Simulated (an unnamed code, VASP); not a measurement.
## Two plane-wave programs on MoS2

```
Mo S
1.0
     2.98018    0.00000    0.00000
    -1.49009    2.58091    0.00000
     0.00000    0.00000   14.30425
Mo S
2 4
Direct
  0.33333 0.66667 0.25000
  0.66667 0.33333 0.75000
  0.33333 0.66667 0.62599
  0.66667 0.33333 0.12599
  0.33333 0.66667 0.87401
  0.66667 0.33333 0.37401
```

Alike in both runs: task single point; functional PBEsol; k mesh 12 × 12 × 4; no spin polarisation.

|  | VASP | unnamed code |
| --- | --- | --- |
| version | VASP 6.6.1 | unnamed code |
| potentials or method | VASP PAW PBE potentials, release 64 (Mo_sv, S) | scalar-relativistic, plane waves, PAW |
| plane-wave cutoff (eV) | 520 | 420 |
| occupations | methfessel-paxton of order 1, width 0.111 eV | cold, width 0.2 eV |
| valence electrons in the cell | 52 | 52 |

|  | VASP | unnamed code | unnamed code less VASP |
| --- | --- | --- | --- |
| pressure (GPa) | -4.2 | -4.2 | -0.03 |
| traceless stress, the component that is largest in VASP (GPa) | -22.14 | -22.03 | +0.105 |
| rms of the force components (eV/Å) | 1.167 | 1.167 | -0.0005 |

VASP's potentials were made for PBE, not for PBEsol. Atom by atom the forces differ by 0.001 eV/Å (rms over components).

Run times:

- unnamed code: 5.4 s of wall time on 2 threads of an AMD EPYC 7R43 (Zen 3), started by `dft run input.yaml --threads 2 --pin off --max-ram 4096MiB --backend cpu --events-out ev --progress --plain --runs-dir out`.

Each time is that of a single run on a host shared with other jobs, which can slow it. A time includes anything else that the run computed. The unnamed code was a development build.
